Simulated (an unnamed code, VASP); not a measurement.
# MnS in VASP and in the unnamed code

```
CELL_PARAMETERS angstrom
0.00000 2.61225 2.61225
5.22450 2.61225 2.61225
5.22450 5.22450 0.00000
ATOMIC_POSITIONS crystal
Mn 0.00000 0.00000 0.00000
Mn 0.00000 0.00000 0.50000
S 0.50000 0.50000 0.00000
S 0.50000 0.50000 0.50000
```

Alike in both runs: task single point; functional PBEsol; k mesh 6 × 6 × 6; occupations gaussian, width 0.05 eV; collinear spin; Hubbard terms Mn d U = 4.0 eV, J = 0.9 eV.

|  | VASP | unnamed code |
| --- | --- | --- |
| version | VASP 6.6.1 | unnamed code |
| potentials or method | VASP PAW PBE potentials, release 64 (Mn_sv, S) | scalar-relativistic, plane waves, PAW |
| plane-wave cutoff (eV) | 680 | 420 |
| valence electrons in the cell | 42 | 42 |

The unnamed code gave:

* gap on the k mesh at the Fermi level (eV): 0.69
* least direct gap on the mesh (eV): 2.21
* pressure (GPa): -1.3
* net moment per atom (μB): 0.00
* size of the moment on the site where the two differ most (μB): 4.44

Q: Which values does VASP return?

A: gap on the k mesh at the Fermi level (eV): 0.72; least direct gap on the mesh (eV): 2.14; pressure (GPa): -2.3; net moment per atom (μB): 0.00; size of the moment on the site where the two differ most (μB): 4.36.

VASP's potentials were made for PBE, not for PBEsol. Site moments also hang on the region over which each program counts them. The programs project onto different local orbitals, so the same U acts differently, and such runs can settle in different states.

Time and hardware:

- unnamed code: 6.9 s of wall time on 2 threads of an Arm Neoverse V2, started by `dft run input.yaml --threads 2 --pin off --max-ram 3072MiB --backend cpu --events-out ev --progress --plain --runs-dir out`.

Each run was timed once on a shared host, so it is rough. A run may also have computed things that aren't shown. The unnamed code was a development build.
